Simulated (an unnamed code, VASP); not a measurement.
Two plane-wave programs on HgTe

```
Hg Te
1.0
     0.00000    3.12679    3.17515
     3.12679    0.00000    3.17515
     3.12679    3.12679    0.00000
Hg Te
1 1
Direct
  0.00000 0.00000 0.00000
  0.75000 0.75000 0.75000
```

Change from the starting cell: strain -0.030 along x and y, -0.015 along z, atoms carried along.

Alike in both runs: task single point; functional PBE; k mesh 14 × 14 × 14; occupations gaussian, width 0.15 eV; no spin polarisation.

|  | VASP | unnamed code |
| --- | --- | --- |
| version | VASP 6.6.1 | unnamed code |
| potentials or method | VASP PAW PBE potentials, release 64 (Hg, Te) | scalar-relativistic, plane waves, PAW |
| plane-wave cutoff (eV) | 520 | 420 |
| valence electrons in the cell | 18 | 36 |

VASP gave:

```
gap on the k mesh at the Fermi level (eV)                     : none
pressure (GPa)                                                : 9.1
traceless stress, the component that is largest in VASP (GPa) : -0.08
```

Question: What did the unnamed code give for the same quantities?

Answer: gap on the k mesh at the Fermi level (eV): none; pressure (GPa): 9.0; traceless stress, the component that is largest in VASP (GPa): -0.08.

A gap of «none» marks a metal or a gap that the smearing closes. With one functional, cell and mesh, what is left measures potentials, basis and numerics. VASP's potentials hold 18 valence electrons a cell and the unnamed code's 36, so a difference there can come from the potentials and not from the codes.

Spin-orbit coupling is off throughout.

Time and hardware:

- unnamed code: 12 s of wall time on 1 thread of an Intel Xeon 6975P-C (Granite Rapids), started by `dft run input.yaml --threads 1 --pin off --max-ram 2560MiB --backend cpu --events-out ev --progress --plain --runs-dir out`.

Each time is that of a single run on a shared host, so it is rough. A run may also have computed things that aren't shown. The unnamed code was a development build. These times show the scale of the cost.
